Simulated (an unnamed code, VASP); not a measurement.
# Two plane-wave programs on Ga4Si

Contents of INCAR:

```
PREC     = Accurate       # precision mode
ENCUT    = 500            # plane-wave cutoff, eV
EDIFF    = 1E-6           # SCF threshold, eV
ISMEAR   = 0              # smearing method
SIGMA    = 0.1            # smearing width, eV
LREAL    = F              # projectors in reciprocal space
LASPH    = T              # aspherical terms in the spheres
NELM     = 120            # most SCF steps
ALGO     = Normal         # electronic algorithm
ISIF     = 2              # what is computed and relaxed
LWAVE    = F              # write WAVECAR
LCHARG   = T              # write CHGCAR
GGA      = CA             # functional
LELF     = T              # ELF
LVHAR    = T            
NBANDS   = 36             # bands
GGA_COMPAT= F
```

Contents of KPOINTS:

```
Automatic mesh
0
Gamma
  12 12 4
```

POSCAR

```
Ga4Si
1.0
    3.0848645627      0.0000000000      0.0000000000
   -1.5424322813      2.6715710785      0.0000000000
    0.0000000000      0.0000000000     11.1364500597
Ga Si
4 1
Direct
    0.3333333333      0.6666666667      0.8145303388
    0.3333333333      0.6666666667      0.3928957511
    0.6666666667      0.3333333333      0.1854696612
    0.6666666667      0.3333333333      0.6071042489
    0.0000000000      0.0000000000      0.0000000000
```

Input for the unnamed code:

```yaml
crystal:
  lattice:
    - [3.0848645627, 0.0, 0.0]
    - [-1.5424322813, 2.6715710785, 0.0]
    - [0.0, 0.0, 11.1364500597]
  atoms:
    - { symbol: Ga, position: [0.3333333333, 0.6666666667, 0.8145303388] }
    - { symbol: Ga, position: [0.3333333333, 0.6666666667, 0.3928957511] }
    - { symbol: Ga, position: [0.6666666667, 0.3333333333, 0.1854696612] }
    - { symbol: Ga, position: [0.6666666667, 0.3333333333, 0.6071042489] }
    - { symbol: Si, position: [0.0, 0.0, 0.0] }
basis:
  ecutwfc: 420
kpoints:
  mp_grid: { grid: [12, 12, 4] }
hamiltonian:
  xc: lda
scf:
  occupations: { method: gaussian, width: 0.1 }
output:
  forces: true
  eigenvalues: true
  stress: true
```

Alike in both runs: task single point; functional LDA; k mesh 12 × 12 × 4; occupations gaussian, width 0.1 eV; no spin polarisation.

```csv
,VASP,unnamed code
version,VASP 6.6.1,unnamed code
potentials or method,"VASP PAW LDA potentials, release 64 (Ga_d, Si)","scalar-relativistic, plane waves, PAW"
plane-wave cutoff (eV),500,420
valence electrons in the cell,56,56
```

|  | VASP | unnamed code | unnamed code less VASP |
| --- | --- | --- | --- |
| gap on the k mesh at the Fermi level (eV) | none | none | - |
| pressure (GPa) | -5.1 | -4.9 | +0.26 |
| traceless stress, the component that is largest in VASP (GPa) | -0.55 | -0.56 | -0.010 |
| rms of the force components (eV/Å) | 0.009 | 0.009 | +0.0005 |

LDA's correlation is that of Perdew and Zunger in VASP and of Perdew and Wang (1992) in the unnamed code. Atom by atom the forces differ by 0.001 eV/Å (rms over components). A gap of «none» marks a metal or a gap that the smearing closes.

How long it took:

|  | unnamed code | VASP |
| --- | --- | --- |
| wall time | 5.6 s | not given |
| run on | 1 thread | 1 core |
| processor | Intel Xeon Platinum 8581C (Emerald Rapids) | Intel Xeon 8259CL |
| launch command | `dft run input.yaml --threads 1 --pin off --max-ram 2560MiB --backend cpu --events-out ev --progress --plain --runs-dir out` | `mpirun -np 1 vasp_std > vasp.out` |

Each run was timed once on a host shared with other jobs, which can slow it. A time includes anything else that the run computed. The unnamed code was a development build.
